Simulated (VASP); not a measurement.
MgO, 14 atoms in the cell. The cell holds a slab with vacuum, 14 atoms: a = 2.980 Å, b = 2.980 Å, c = 34.694 Å, α = 90.00°, β = 90.00°, γ = 90.00°. 

* Program: VASP 6.6.1
* Task: single point
* Functional: PBEsol
* Potentials or basis: VASP PAW PBE potentials, release 64 (Mg, O)
* Cutoff: 520 eV
* k mesh: 8 × 8 × 1
* Occupations: gaussian, width 0.05 eV
* Spin: no spin polarisation
* Dipole correction: yes
* Further INCAR settings: ALGO = Normal; EDIFF = 1e-06; NBANDS = 41

Potentials or basis: VASP PAW PBE potentials, release 64 (Mg, O).

Command:

```sh
$ cat potpaw_PBE.64/Mg/POTCAR potpaw_PBE.64/O/POTCAR > POTCAR
$ mpirun -np 1 vasp_std > vasp.out
```

Hardware: 1 thread of Intel(R) Xeon(R) Platinum 8375C CPU @ 2.90GHz (Ice Lake), with other jobs on the host.

Task: Estimate the wall time of this run.

Result: It took 5.9 min on 1 thread of Intel(R) Xeon(R) Platinum 8375C CPU @ 2.90GHz (Ice Lake), on a shared host, peak memory 0.46 GiB. Counts: scf iterations 26, k points 15.
